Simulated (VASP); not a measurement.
# LiTlS2 (P1) in VASP: single point with PBEsol

Aim: the single point of LiTlS2 with PBEsol.

Everything below comes from runs of VASP 6.6.1. Logs are shortened: lines on timing, memory, paths and dates and some standing lists are left out, and cuts for length are marked.

### Step 1. The cell of the first run

The typed cell holds 16 atoms: a = 8.102 Å, b = 8.102 Å, c = 5.696 Å, α = 90.00°, β = 90.00°, γ = 90.00°.

### Step 2. Single point, PBEsol

INCAR

```
PREC = Accurate ; ENCUT = 520
EDIFF = 1E-6 ; ISMEAR = -1
SIGMA = 0.039 ; LREAL = Auto
LASPH = True ; NELM = 100
ALGO = Normal ; ISIF = 2
LWAVE = False ; LCHARG = False
GGA = PS ; NBANDS = 70
```

KPOINTS

```
Automatic mesh
0
Gamma
  2 2 2
```

POSCAR

```
LiTlS2
1.0
    8.1015580000      0.0000000000      0.0000000000
    0.0000000000      8.1015580000      0.0000000000
    0.0000000000      0.0000000000      5.6962880000
Li S Tl
4 8 4
Direct
   -0.0091028170     -0.0065568870     -0.0016324666
    0.0146989011      0.5191890251     -0.0083491214
    0.4905766274      0.0128341981     -0.0041130294
    0.4851263177      0.5025500033      0.0113286056
   -0.0084338099      0.2371884519      0.2215256672
    0.2371382146      0.0070990049      0.7644583631
    0.0010970729      0.7495487905      0.2319610596
    0.2570011842      0.5021327996      0.7640098253
    0.4894345014      0.2538631458      0.2297613814
    0.7472802145     -0.0043917479      0.7584709551
    0.5147301297      0.7545059851      0.2382419920
    0.7493630238      0.4992828540      0.7915879604
    0.2474848665      0.2531854984      0.5023831309
    0.2551810405      0.7497670201      0.4991455839
    0.7543323148      0.2573548199      0.4932975650
    0.7509251924      0.7518024311      0.4975378703
```

Potentials or basis: VASP PAW PBE potentials, release 64 (Li_sv, S, Tl_d).

Launch:

```bash
cat potpaw_PBE.64/Li_sv/POTCAR potpaw_PBE.64/S/POTCAR potpaw_PBE.64/Tl_d/POTCAR > POTCAR
mpirun -np 1 vasp_std > vasp.out
```

OUTCAR:

```text
PREC = Accurate
   ENCUT = 520
   EDIFF = 1E-6
   ISMEAR = -1
   LREAL = Auto
   LASPH = True
   NELM = 100
   ISIF = 2
   GGA = PS

 ion  position               nearest neighbor table
   1  0.991  0.993  0.998-   5 2.35   7 2.38  10 2.40   6 2.40
   2  0.015  0.519  0.992-   7 2.32   8 2.36  12 2.44   5 2.64
   3  0.491  0.013  0.996-   9 2.36   6 2.44  10 2.48  11 2.51
   4  0.485  0.503  0.011-   8 2.32   9 2.37  11 2.43  12 2.48
   5  0.992  0.237  0.222-   1 2.35  15 2.47  13 2.62   2 2.64
   6  0.237  0.007  0.764-   1 2.40   3 2.44  13 2.49  14 2.58
   7  0.001  0.750  0.232-   2 2.32   1 2.38  16 2.53  14 2.56
   8  0.257  0.502  0.764-   4 2.32   2 2.36  13 2.51  14 2.51
   9  0.489  0.254  0.230-   3 2.36   4 2.37  13 2.50  15 2.62
  10  0.747  0.996  0.758-   1 2.40  16 2.47   3 2.48  15 2.60
  11  0.515  0.755  0.238-  16 2.42   4 2.43   3 2.51  14 2.58
  12  0.749  0.499  0.792-   2 2.44   4 2.48  15 2.59  16 2.64
  13  0.247  0.253  0.502-   6 2.49   9 2.50   8 2.51   5 2.62  15 4.00  14 4.02  14 4.08  15 4.11

  14  0.255  0.750  0.499-   8 2.51   7 2.56  11 2.58   6 2.58  16 4.02  13 4.02  13 4.08  16 4.09

  15  0.754  0.257  0.493-   5 2.47  12 2.59  10 2.60   9 2.62  13 4.00  16 4.01  16 4.10  13 4.11

  16  0.751  0.752  0.498-  11 2.42  10 2.47   7 2.53  12 2.64  15 4.01  14 4.02  14 4.09  15 4.10

  LATTYP: Found a simple tetragonal cell.
 ALAT       =     8.1015580000
 C/A-ratio  =     0.7031101919

  Lattice vectors:

 A1 = (   8.1015580000,   0.0000000000,   0.0000000000)
 A2 = (   0.0000000000,   8.1015580000,   0.0000000000)
 A3 = (   0.0000000000,   0.0000000000,   5.6962880000)

Analysis of symmetry for initial positions (statically):
=====================================================================
 Subroutine PRICEL returns:
 Original cell was already a primitive cell.

 Routine SETGRP: Setting up the symmetry group for a
 simple tetragonal supercell.

 Subroutine GETGRP returns: Found  1 space group operations
 (whereof  1 operations were pure point group operations)
 out of a pool of 16 trial point group operations.

The static configuration has the point symmetry C_1 .

Analysis of symmetry for dynamics (positions and initial velocities):
=====================================================================
 Subroutine PRICEL returns:
 Original cell was already a primitive cell.

 Routine SETGRP: Setting up the symmetry group for a
 simple tetragonal supercell.

 Subroutine GETGRP returns: Found  1 space group operations
 (whereof  1 operations were pure point group operations)
 out of a pool of 16 trial point group operations.

The dynamic configuration has the point symmetry C_1 .

 Subroutine INISYM returns: Found  1 space group operations
 (whereof  1 operations are pure point group operations),
 and found     1 'primitive' translations

----------------------------------------------------------------------------------------

                                     Primitive cell

  volume of cell :     373.8772

  direct lattice vectors                    reciprocal lattice vectors
     8.101558000  0.000000000  0.000000000     0.123433048  0.000000000  0.000000000
     0.000000000  8.101558000  0.000000000     0.000000000  0.123433048  0.000000000
     0.000000000  0.000000000  5.696288000     0.000000000  0.000000000  0.175552921

  length of vectors
     8.101558000  8.101558000  5.696288000     0.123433048  0.123433048  0.175552921

  position of ions in fractional coordinates (direct lattice)
     0.990897183  0.993443113  0.998367533
     0.014698901  0.519189025  0.991650879
     0.490576627  0.012834198  0.995886971
     0.485126318  0.502550003  0.011328606
     0.991566190  0.237188452  0.221525667
     0.237138215  0.007099005  0.764458363
[... 8 lines left out ...]
     0.754332315  0.257354820  0.493297565
     0.750925192  0.751802431  0.497537870

  ion indices of the primitive-cell ions
   primitive index   ion index
                 1           1
                 2           2
                 3           3
                 4           4
                 5           5
                 6           6
[... 8 lines left out ...]
                15          15
                16          16

----------------------------------------------------------------------------------------

 KPOINTS: Automatic mesh

Automatic generation of k-mesh.
 Grid dimensions read from file:
 generate k-points for:    2    2    2

 Generating k-lattice:

  Cartesian coordinates                     Fractional coordinates (reciprocal lattice)
     0.061716524  0.000000000  0.000000000     0.500000000  0.000000000  0.000000000
     0.000000000  0.061716524  0.000000000     0.000000000  0.500000000  0.000000000
     0.000000000  0.000000000  0.087776461     0.000000000  0.000000000  0.500000000

  Length of vectors
     0.061716524  0.061716524  0.087776461

  Shift w.r.t. Gamma in fractional coordinates (k-lattice)
     0.000000000  0.000000000  0.000000000

 Subroutine IBZKPT returns following result:
 ===========================================

 Found      8 irreducible k-points:

 Following reciprocal coordinates:
            Coordinates               Weight
  0.000000  0.000000  0.000000      1.000000
  0.500000  0.000000  0.000000      1.000000
  0.000000  0.500000  0.000000      1.000000
  0.500000  0.500000  0.000000      1.000000
  0.000000  0.000000  0.500000      1.000000
  0.500000  0.000000  0.500000      1.000000
  0.000000  0.500000  0.500000      1.000000
  0.500000  0.500000  0.500000      1.000000
   k-points           NKPTS =      8   k-points in BZ     NKDIM =      8   number of bands    NBANDS=     70
   number of dos      NEDOS =    301   number of ions     NIONS =     16
   total plane-waves  NPLWV = 151200
   dimension x,y,z NGX =    60 NGY =   60 NGZ =   42
   dimension x,y,z NGXF=   120 NGYF=  120 NGZF=   84
   ions per type =               4   8   4
   NGX,Y,Z   is equivalent  to a cutoff of  12.31, 12.31, 12.26 a.u.
   NGXF,Y,Z  is equivalent  to a cutoff of  24.62, 24.62, 24.52 a.u.
 SYSTEM =  unknown system
   PREC   = accura    normal or accurate (medium, high low for compatibility)
   ISTART =      0    job   : 0-new  1-cont  2-samecut
   ICHARG =      2    charge: 1-file 2-atom 10-const
   ISPIN  =      1    spin polarized calculation?
   LNONCOLLINEAR =      F non collinear calculations
   LSORBIT =      F    spin-orbit coupling
   LASPH  =      T    aspherical Exc in radial PAW
   ENCUT  =  520.0 eV  38.22 Ry    6.18 a.u.  15.06 15.06 10.59*2*pi/ulx,y,z
   NELM   =    100;   NELMIN=  2; NELMDL= -5     # of ELM steps
   EDIFF  = 0.1E-05   stopping-criterion for ELM
   LREAL  =      T    real-space projection
   EDIFFG = 0.1E-04   stopping-criterion for IOM
   NSW    =      0    number of steps for IOM
   IBRION =     -1    ionic relax: 0-MD 1-quasi-New 2-CG
   NFREE  =      0    steps in history (QN), initial steepest desc. (CG)
   ISIF   =      2    stress and relaxation
   ISYM   =      2    0-nonsym 1-usesym 2-fastsym
   POTIM  = 0.5000    time-step for ionic-motion
   TEBEG  =    0.0;   TEEND  =   0.0 temperature during run
   PSTRESS=    0.0 pullay stress
   NELECT =     112.0000    total number of electrons
   NUPDOWN=      -1.0000    fix difference up-down
   EMIN   =  10.00;   EMAX   =-10.00  energy-range for DOS
   EFERMI =   0.00;   METHOD = LEGACY
   ISMEAR =    -1;   SIGMA  =   0.04  broadening in eV -4-tet -1-fermi 0-gaus
   EFERMI_NEDOS =   21; number of points for ismear=-14 and -15
   IALGO  =     38    algorithm
   IMIX   =      4    mixing-type and parameters
     AMIX     =   0.40;   BMIX     =  1.00
     AMIX_MAG =   1.60;   BMIX_MAG =  1.00
  volume/ion in A,a.u.               =      23.37       157.69
  Fermi-wavevector in a.u.,A,eV,Ry     =   1.095396  2.069998 16.325528  1.199892
  Thomas-Fermi vector in A             =   2.231719
   LORBIT       =      0    0 simple, 1 ext, 2 COOP (PROOUT), +10 PAW based schemes
   GGA     = PS    functional components
   LHFCALC =     F    Hartree Fock is set to
   AEXX    =    0.0000 exact exchange contribution
   IVDW    =     0    specifies the selected vdW correction
   LEPSILON=     F    determine dielectric tensor
   LRPA    =     F    only Hartree local field effects (RPA)
 non-spin polarized calculation
  energy-cutoff  :      520.00
  volume of cell :      373.88
 maximum number of plane-waves:     10092
   NGX = 31   NGY = 31   NGZ = 21

 number of electron     112.0000005 magnetization

 Free energy of the ion-electron system (eV)
  ---------------------------------------------------
  ext. energy  EPLUGINS =         0.00000000
  ---------------------------------------------------
  free energy    TOTEN  =       -63.04339617 eV

  energy without entropy =      -63.04338595  energy(sigma->0) =      -63.04339106

 E-fermi :   2.7486     XC(G=0):  -8.8575

 val. band max:        2.3376764625   @ k =   0.0000   0.0000   0.0000
 cond. band min:       3.1383835523   @ k =   0.0000   0.0000   0.0000
 fundamental gap:      0.8007070898
 Fermi energy:         2.7485717891

 k-point     1 :       0.0000    0.0000    0.0000
  band No.  band energies     occupation
      1     -41.1269      2.00000
      2     -41.0489      2.00000
      3     -40.9970      2.00000
      4     -40.9103      2.00000
      5     -10.0896      2.00000
      6      -9.9606      2.00000
[... 60 lines left out ...]
     67       8.1208      0.00000
     68       8.2177      0.00000

 k-point     2 :       0.5000    0.0000    0.0000
  band No.  band energies     occupation
      1     -41.1269      2.00000
      2     -41.0489      2.00000
      3     -40.9970      2.00000
      4     -40.9104      2.00000
      5     -10.0482      2.00000
      6      -9.9674      2.00000
[... 415 lines left out ...]
     67       8.1967      0.00000
     68       8.3127      0.00000

 k-point     8 :       0.5000    0.5000    0.5000
  band No.  band energies     occupation
      1     -41.1269      2.00000
      2     -41.0489      2.00000
      3     -40.9970      2.00000
      4     -40.9104      2.00000
      5      -9.9905      2.00000
      6      -9.9638      2.00000
[... 60 lines left out ...]
     67       8.4724      0.00000
     68       8.5708      0.00000
 [bands above 68 left out]

------------------------ aborting loop because EDIFF is reached ----------------------------------------

  FORCE on cell =-STRESS in cart. coord.  units (eV):
  Direction    XX          YY          ZZ          XY          YZ          ZX
  --------------------------------------------------------------------------------------
  -------------------------------------------------------------------------------------
  Total        0.3422952     -0.2671245     -0.0927529     -0.0897920      0.7734764     -0.0424198
  in kB        1.4668385     -1.1447094     -0.3974744     -0.3847857      3.3145809     -0.1817818
  external PRESSURE =      -0.0251151 kB  Pullay stress =       0.0000000 kB

 VOLUME and BASIS-vectors are now :
 -----------------------------------------------------------------------------
  energy-cutoff  :      520.00
  volume of cell :      373.88
      direct lattice vectors                 reciprocal lattice vectors
     8.101558000  0.000000000  0.000000000     0.123433048  0.000000000  0.000000000
     0.000000000  8.101558000  0.000000000     0.000000000  0.123433048  0.000000000
     0.000000000  0.000000000  5.696288000     0.000000000  0.000000000  0.175552921

 POSITION                                       TOTAL-FORCE (eV/Angst)
 -----------------------------------------------------------------------------------
      8.02781      8.04844      5.68699        -0.032932     -0.040252     -0.092335
      0.11908      4.20624      5.64873        -0.286755     -0.482813      0.034037
      3.97444      0.10398      5.67286         0.115081     -0.225916     -0.080877
      3.93028      4.07144      0.06453         0.399847      0.064725      0.009896
      8.03323      1.92160      1.26187         0.578986      0.571849      0.019649
      1.92119      0.05751      4.35458         0.167896     -0.441424      0.207753
[... 8 lines left out ...]
      6.11127      2.08497      2.80996        -0.417272      0.039207      0.458729
      6.08366      6.09077      2.83412         0.543210     -0.549151      0.755154
 -----------------------------------------------------------------------------------
    total drift:                                0.003075      0.007260      0.005046

  FREE ENERGIE OF THE ION-ELECTRON SYSTEM (eV)
  ---------------------------------------------------
  free  energy   TOTEN  =       -63.0433961720 eV

  energy  without entropy=      -63.0433859474  energy(sigma->0) =      -63.04339106
```

Run time: 3.3 min. Hardware: 1 thread of Intel Xeon 6975P-C (Granite Rapids), shared host; peak memory 0.43 GiB.

Results:

| Property | Result |
| --- | --- |
| Free energy | -63.0434 eV |
| Largest force | 1.289 eV/Å |
| Band gap on the k mesh | 0.80 eV |

Forces in eV/Å, atoms in the order of the input:
```
Li  -0.033 -0.040 -0.092
Li  -0.287 -0.483  0.034
Li   0.115 -0.226 -0.081
Li   0.400  0.065  0.010
S    0.579  0.572  0.020
S    0.168 -0.441  0.208
S    0.290  0.009  0.110
S   -0.187  0.087  0.099
S    0.368  0.068  0.126
S   -0.151  0.550  0.298
S   -1.102  0.030 -0.667
S    0.025  0.065 -0.655
Tl  -0.350 -0.138 -0.446
Tl   0.039  0.393 -0.178
Tl  -0.417  0.039  0.459
Tl   0.543 -0.549  0.755
```

Caveat: the k points lie up to 0.55 Å⁻¹ apart; the cutoff is under 1.25 times the usual one of these potentials, so pressure, stress and relaxed cells hold a basis-set (Pulay) error; the atoms stand as in a frame of molecular dynamics; the PAW data sets were made with another functional, which shifts forces and pressure a little; spin-orbit coupling is left out, which moves the levels of the heavy elements.
